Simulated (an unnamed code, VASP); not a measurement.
KGaH6: VASP beside the unnamed code

```xyz
8
Lattice="-2.8744 4.6902 2.3805 2.8744 -4.6902 2.3805 2.8744 4.6902 -2.3805" Properties=species:S:1:pos:R:3 pbc="T T T"
K     0.0000    0.0000    2.3805
Ga    2.8744    0.0000    0.0000
H     2.4781   -3.5499    2.3805
H     2.4781    3.5499    2.3805
H     0.3962    1.1403    0.0000
H     0.3962    8.2402    0.0000
H     2.8744    1.5196    0.0000
H     0.0000    3.1706    2.3805
```

Alike in both runs: functional PBE; k mesh 6 × 6 × 6; occupations gaussian, width 0.1 eV; no spin polarisation.

The unnamed code relaxed the structure, and its values are those at the end. VASP's run is a single point on that final structure, the one shown.

|  | VASP | unnamed code |
| --- | --- | --- |
| version | VASP 6.6.1 | unnamed code |
| potentials or method | VASP PAW PBE potentials, release 64 (K_sv, Ga_d, H) | scalar-relativistic, plane waves, PAW |
| plane-wave cutoff (eV) | 520 | 420 |
| valence electrons in the cell | 28 | 28 |

The unnamed code gave:

| Item | Value |
| --- | --- |
| gap on the k mesh at the Fermi level (eV) | none |
| pressure (GPa) | 0.0 |
| rms of the force components (eV/Å) | 0.002 |

**Question.** Estimate VASP's values.

**Answer.** gap on the k mesh at the Fermi level (eV): none; pressure (GPa): -0.1; rms of the force components (eV/Å): 0.004.

A gap of «none» marks a metal or a gap that the smearing closes. The functional is the same, so the differences come from potentials, cutoffs and numerics.

Time and hardware:

- unnamed code: 6.1 min of wall time on 1 thread of an Arm Neoverse N1, started by `dft run input.yaml --threads 1 --pin off --max-ram 2560MiB --backend cpu --events-out ev --progress --plain --runs-dir out`.

Each run was timed once on a shared host, so it is rough. The unnamed code's time covers its whole relaxation, of 27 steps. The unnamed code was a development build.
